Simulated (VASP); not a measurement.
Set up this calculation in VASP 6.6.1, as the native input.

| Property | Result |
| --- | --- |
| Task | single point |
| Functional | PBEsol |
| Potentials or basis | VASP PAW PBE potentials, release 64 (Nd) |
| Cutoff | 600 eV |
| k mesh | 7 × 7 × 7 |
| Occupations | fermi-dirac, width 0.1 eV |
| Spin | collinear spin, ferromagnetic start |
| Starting moments | [3.9] μB |
| Dipole correction | no |
| Further INCAR settings | ALGO = Normal; EDIFF = 1e-06; NBANDS = 17 |

The structure of Nd lies in POSCAR:

```
Nd
1.0
   -1.8680127553      1.8680127553      1.8680127553
    1.8680127553     -1.8680127553      1.8680127553
    1.8680127553      1.8680127553     -1.8680127553
Nd
1
Direct
   -0.0154844321     -0.0060160276     -0.0020145611
```

This isn't the form of Nd at room conditions, which is double hcp.

These files were run (other wordings do the same):

INCAR

```
  PREC = Accurate
  ENCUT = 600
  EDIFF = 1E-6
  ISMEAR = -1
  SIGMA = 0.1
  LREAL = False
  LASPH = True
  NELM = 200
  ALGO = Normal
  ISIF = 2
  LWAVE = False
  LCHARG = False
  ISPIN = 2
  MAGMOM = 3.9
  LORBIT = 11
  LMAXMIX = 6
  GGA = PS
  NBANDS = 17
  GGA_COMPAT = False
```

KPOINTS

```
Automatic mesh
0
Gamma
  7 7 7
```

Potentials or basis: VASP PAW PBE potentials, release 64 (Nd).

Run with:

```console
$ cat potpaw_PBE.64/Nd/POTCAR > POTCAR
$ mpirun -np 1 vasp_std > vasp.out
```

Results of the run:

The pressure is 1.4 GPa, the net moment is 4.07 μB per cell and the site moments are Nd +3.35 μB. The valence electrons inside the program's atomic spheres are Nd 11.30.

Caveat: the magnetic or orbital state may not be the lowest; the PAW data sets were made with another functional, which shifts forces and pressure a little.

It took 43 s on 1 thread of Intel Xeon 8481C (shared host), peak memory 0.19 GiB.
